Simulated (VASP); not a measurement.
Here is a VASP 6.6.1 calculation.

File INCAR:

```
SYSTEM = BaTe
ALGO = Normal
EDIFF = 1E-7
ENCUT = 520
GGA = PE
ISIF = 2
ISMEAR = 0
LASPH = .True.
LCHARG = .False.
LREAL = .False.
LWAVE = .False.
NBANDS = 24
NELM = 80
PREC = Accurate
SIGMA = 0.05
```

The input KPOINTS:

```
k-points
0
Gamma
  8 8 6
  0 0 0
```

Contents of POSCAR:

```
BaTe
1.0
    4.8488408938      0.0000000000      0.0727326134
   -2.4244204469      4.1992193930     -0.0363663067
    0.1290026440      0.0000000000      8.6001762635
Ba Te
2 2
Direct
    0.3333333333      0.6666666667      0.2500000000
    0.6666666667      0.3333333333      0.7500000000
    0.0000000000      0.0000000000      0.0000000000
    0.0000000000      0.0000000000      0.5000000000
```

Potentials or basis: VASP PAW PBE potentials, release 64 (Ba_sv, Te).

Launch:

```sh
$ cat potpaw_PBE.64/Ba_sv/POTCAR potpaw_PBE.64/Te/POTCAR > POTCAR
$ mpirun -np 1 vasp_std > vasp.out
```

Q: Predict the band gap on the k mesh.

A: 1.31 eV (least direct gap 1.63 eV).

Q: Predict the pressure.

A: 0.4 GPa.

Q: Predict the largest force.

A: 0.009 eV/Å.

Forces on the atoms (eV/Å):
```
Ba   0.000 -0.009  0.000
Ba   0.000  0.009  0.000
Te   0.000  0.000  0.000
Te   0.000  0.000  0.000
```

Caveat: spin-orbit coupling is left out, which moves the levels of the heavy elements. A k mesh can miss the band edges.

The PBE single point behind this (4 atoms in its input) needed 7.4 min (wall time) on one MPI rank of AMD EPYC 7R43 (Zen 3). The host was shared with other jobs, which can slow a run.
